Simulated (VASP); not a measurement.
Runs of VASP 6.6.1 on NiO. The structure is that of space group Fm-3m (No. 225), or close to it. The cells are those of the table. 

```csv
level,spin,cell,k mesh,cutoff (eV),second try,gap on the mesh (eV),pressure (GPa),moment (μB)
PBE+U,"collinear, antiferromagnetic start","a = 2.951, b = 2.951, c = 5.897 Å, angles 60.0°, 4 atoms",10 × 10 × 5,520,-,(d),1.5,0.00
PBE+U,"collinear, antiferromagnetic start","a = 2.966, b = 2.966, c = 5.928 Å, angles 60.0°, 4 atoms",10 × 10 × 5,520,-,(c),-1.4,0.00
PBE+U,"collinear, antiferromagnetic start","a = 2.987, b = 2.987, c = 5.969 Å, angles 60.0°, 4 atoms",10 × 10 × 5,520,-,3.22,-4.9,0.00
PBE+U,"non-collinear, typed start, SOC","a = 3.007, b = 3.007, c = 6.009 Å, angles 60.0°, 4 atoms",6 × 6 × 6,800,not_converged,-,-7.9,0.00
PBE+U,"collinear, antiferromagnetic start","a = 3.007, b = 3.007, c = 6.009 Å, angles 60.0°, 4 atoms",10 × 10 × 5,520,-,3.07,(a),0.00
PBEsol+U,"collinear, antiferromagnetic start","a = 3.007, b = 3.007, c = 6.009 Å, angles 60.0°, 4 atoms",10 × 10 × 5,520,-,2.99,(b),0.00
```

Alike in all rows: task single point; potentials or basis VASP PAW PBE potentials, release 64 (Ni, O); Ni d U = 6.2 eV; smearing gaussian 0.05 eV.

Task: Fill in the values left out.

Result: (a) -8.0; (b) -17.4; (c) 3.37; (d) 3.49.

Caveats: some runs use coarse meshes; the cell stands under tension (at least some runs); the PAW data sets were made with another functional, which shifts forces and pressure a little (at least some runs).

A k mesh can miss the band edges.

Wall time of the runs with 4 atoms in the input: PBEsol+U single point, 66 s on one MPI rank of Intel Xeon 6975P-C (Granite Rapids); PBE+U single point (4 runs), 56 to 78 s each on one MPI rank of Intel Xeon 6975P-C (Granite Rapids); PBE+U single point with spin-orbit coupling, 6.6 min on 4 MPI ranks of Intel Xeon Platinum 8488C (Sapphire Rapids). Launch command of the longest: `mpirun -np 4 vasp_ncl > vasp.out`. This isn't a like-for-like benchmark. The hosts were shared with other jobs.
